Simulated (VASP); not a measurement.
AlCl2, 6 atoms in the cell. The typed cell holds 6 atoms: a = 5.035 Å, b = 5.035 Å, c = 6.321 Å, α = 90.00°, β = 90.00°, γ = 120.00°. 

```yaml
Program: VASP 6.6.1
Task: single point
Functional: PBEsol
Potentials_or_basis: VASP PAW PBE potentials, release 64 (Al, Cl)
Cutoff: 400 eV
k_mesh: 8 × 8 × 6
Occupations: fermi-dirac, width 0.1 eV
Spin: no spin polarisation
Dipole_correction: no
k_mesh_for_the_DOS: 12 × 12 × 9
Occupations_for_the_DOS: tetrahedron
Further_INCAR_settings: ALGO = Normal; EDIFF = 1e-06
```

Potentials or basis: VASP PAW PBE potentials, release 64 (Al, Cl).

Launch:

```bash
$ cat potpaw_PBE.64/Al/POTCAR potpaw_PBE.64/Cl/POTCAR > POTCAR
$ cp INCAR.step1 INCAR
$ cp KPOINTS.step1 KPOINTS
$ mpirun -np 1 vasp_std > vasp.out
$ cp INCAR.step2 INCAR
$ cp KPOINTS.step2 KPOINTS
$ mpirun -np 1 vasp_std > vasp.out
```

Hardware: 1 thread of Oxide Virtual Turin-like Processor, with other jobs on the host.

Problem. How long does it take, and how much memory?

Solution. It took 11 min on 1 thread of Oxide Virtual Turin-like Processor (shared host), peak memory 0.4 GiB. Counts: k points 215.
